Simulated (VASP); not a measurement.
The system is HfZrSe4.

```
Zr Hf Se
1.0
     4.40607    0.00000    0.00000
     0.00000    4.40607    0.00000
     0.00000    0.00000    6.37859
Zr Hf Se
1 1 4
Cartesian
  2.2030 2.2030 3.1893
  0.0000 0.0000 0.0000
  2.2030 0.0000 4.6645
  0.0000 2.2030 1.7140
  2.2030 0.0000 1.7140
  0.0000 2.2030 4.6645
```

The cell was generated, and may not be a known phase.

* Program: VASP 6.6.1
* Task: relaxation of cell and atoms
* Functional: PBE
* Potentials or basis: VASP PAW PBE potentials, release 64 (Zr_sv, Hf_pv, Se)
* Cutoff: 600 eV
* k mesh: 4 × 4 × 4
* Occupations: gaussian, width 0.1 eV
* Spin: no spin polarisation

At the start: pressure 16.7 GPa; volume 20.64 Å³/atom.

Question: Where does the relaxation end?

Answer: Over 10 steps the energy falls by 219.3 meV/atom and the volume is 23.61 Å³/atom (+14.4 %); space group P4/mmm (No. 123, to 0.1 Å) before and after.

Step by step:
```csv
step,energy change (eV),largest force (eV/Å),pressure (GPa),volume (Å³)
1,0.0000,1.9990,16.74,123.83
2,-0.3994,0.3211,-9.90,166.63
3,-1.1466,0.8723,-1.67,145.05
4,-1.1474,0.8917,-1.35,144.49
5,-1.2763,0.4593,-0.42,142.51
6,-1.3113,0.0183,0.65,140.68
7,-1.3118,0.0639,0.52,140.86
8,-1.3152,0.0131,-0.35,142.33
9,-1.3156,0.0037,-0.16,141.99
10,-1.3160,0.0060,0.03,141.69
```

Final structure:
```yaml
crystal:
  lattice:
    - [4.63101, 0.00000, 0.00000]
    - [0.00000, 4.63101, 0.00000]
    - [0.00000, 0.00000, 6.60669]
  atoms:
    - { symbol: Zr, position: [0.50000, 0.50000, 0.50000] }
    - { symbol: Hf, position: [0.00000, 0.00000, 0.00000] }
    - { symbol: Se, position: [0.50000, 0.00000, 0.75240] }
    - { symbol: Se, position: [0.00000, 0.50000, 0.24760] }
    - { symbol: Se, position: [0.50000, 0.00000, 0.24760] }
    - { symbol: Se, position: [0.00000, 0.50000, 0.75240] }
```

Cost: the PBE cell relaxation behind this (6 atoms in its input) needed 6.9 min on one MPI rank of Intel Xeon Platinum 8488C (Sapphire Rapids). Launch command: `mpirun -np 1 vasp_std > vasp.out`. The host was shared with other jobs, which can slow a run.
